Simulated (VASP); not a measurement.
Input of a VASP 6.6.1 run:

INCAR

```
SYSTEM = LuScN2
ALGO = Normal
EDIFF = 1E-6
ENCUT = 600
GGA = PE
GGA_COMPAT = .False.
ISIF = 2
ISMEAR = 0
ISPIN = 2
LASPH = .True.
LCHARG = .False.
LMAXMIX = 4
LORBIT = 11
LREAL = .False.
LWAVE = .False.
MAGMOM = 0 1 0 0
NBANDS = 35
NELM = 200
PREC = Accurate
SIGMA = 0.1
```

Contents of KPOINTS:

```
k-points
0
Gamma
  4 4 6
  0 0 0
```

File POSCAR:

```
LuScN2
1.0
    4.0471350383      0.0000000000      0.0000000000
    0.0000000000      4.0471350383      0.0000000000
    0.0000000000      0.0000000000      2.8685485053
Lu Sc N
1 1 2
Direct
    0.5000000000      0.5000000000      0.0000000000
    0.0000000000      0.0000000000      0.0000000000
    0.0000000000      0.5000000000      0.5000000000
    0.5000000000      0.0000000000      0.5000000000
```

Potentials or basis: VASP PAW PBE potentials, release 64 (Lu, Sc_sv, N).

The run is started by

```console
$ cat potpaw_PBE.64/Lu/POTCAR potpaw_PBE.64/Sc_sv/POTCAR potpaw_PBE.64/N/POTCAR > POTCAR
$ mpirun -np 1 vasp_std > vasp.out
```

Problem. Estimate the pressure.

Solution. 0.7 GPa.

Problem. Estimate the band gap on the k mesh.

Solution. Zero (filled and empty bands overlap).

Problem. Predict the net moment.

Solution. 0.00 μB per cell.

Stress tensor (GPa, compression positive):
```
0.89 0.00 0.00
0.00 0.89 0.00
0.00 0.00 0.42
```

Caveat: the k points lie up to 0.39 Å⁻¹ apart; spin-orbit coupling is left out, which moves the levels of the heavy elements.

Timing: the PBE single point behind this (4 atoms in its input) took 83 s (wall time) on one MPI rank of Intel Xeon 6975P-C. The host was shared with other jobs.
